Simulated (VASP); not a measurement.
A run of VASP 6.6.1:

File INCAR:

```
  ALGO = Normal
  EDIFF = 1E-6
  ENCUT = 520
  GGA = PE
  ISIF = 2
  ISMEAR = -1
  LASPH = T
  LCHARG = F
  LREAL = F
  LWAVE = F
  NBANDS = 13
  NELM = 100
  PREC = Accurate
  SIGMA = 0.08
```

Contents of KPOINTS:

```
k-points
0
Gamma
  13 13 13
```

File POSCAR:

```
Ru
1.0
    2.5527243032      0.0000000000      0.0000000000
    0.0000000000      2.5527243032      0.0000000000
    0.0000000000      0.0000000000      2.5527243032
Ru
1
Direct
    0.0000000000      0.0000000000      0.0000000000
```

Potentials or basis: VASP PAW PBE potentials, release 64 (Ru_pv).

Launch:

```sh
$ cat potpaw_PBE.64/Ru_pv/POTCAR > POTCAR
$ mpirun -np 1 vasp_std > vasp.out
```

Hardware: 1 thread of Intel(R) Xeon(R) 6975P-C (Granite Rapids), on a shared host.

Task: How long does it take, and how much memory?

Result: It took 7.5 s on 1 thread of Intel(R) Xeon(R) 6975P-C (Granite Rapids) (shared host), peak memory 0.13 GiB. Counts: scf iterations 11, k points 84.
